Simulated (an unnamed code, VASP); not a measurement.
**Two plane-wave programs on YCd2Cl4**

```
Y Cd Cl
1.0
     0.00000    5.84949    5.84949
     5.84949    0.00000    5.84949
     5.84949    5.84949    0.00000
Y Cd Cl
1 2 4
Direct
  0.00000 0.00000 0.00000
  0.75000 0.75000 0.75000
  0.50000 0.50000 0.50000
  0.12523 0.62492 0.62492
  0.62492 0.12523 0.62492
  0.62492 0.62492 0.12523
  0.62492 0.62492 0.62492
```

Alike in both runs: task relaxation of cell and atoms; functional PBE; k mesh 6 × 6 × 6; occupations gaussian, width 0.1 eV; no spin polarisation.

```csv
,VASP,unnamed code
version,VASP 6.6.1,unnamed code
potentials or method,"VASP PAW PBE potentials, release 64 (Y_sv, Cd, Cl)","scalar-relativistic, plane waves, PAW"
plane-wave cutoff (eV),600,420
valence electrons in the cell,63,79
```

The unnamed code gave:

| Property | Result |
| --- | --- |
| gap on the k mesh at the Fermi level, each at its own relaxed structure (eV) | none |
| relaxed volume (Å³/atom) | 57.31 |
| relaxed length of the cell vector where the two differ most in proportion (Å) | 8.279 |

**Question.** Estimate VASP's values.

**Answer.** gap on the k mesh at the Fermi level, each at its own relaxed structure (eV): none; relaxed volume (Å³/atom): 57.80; relaxed length of the cell vector where the two differ most in proportion (Å): 8.302.

A gap of «none» marks a metal or a gap that the smearing closes. VASP's potentials hold 63 valence electrons a cell and the unnamed code's 79, so a difference there can come from the potentials and not from the codes.

How long it took:

|  | VASP | unnamed code |
| --- | --- | --- |
| wall time | not given | 139 s |
| run on | 1 core | 1 thread |
| processor | AMD EPYC 9R45 (Zen 5) | Intel Xeon at 2.5 GHz (Skylake/Cascade Lake) |
| launch command | `mpirun -np 1 vasp_std > vasp.out` | `dft run input.yaml --threads 1 --pin off --max-ram 2560MiB --backend cpu --events-out ev --progress --plain --runs-dir out` |

Each time is that of a single run on a shared host, so it is rough. The unnamed code's time covers its whole relaxation, of 3 steps. The unnamed code was a development build.
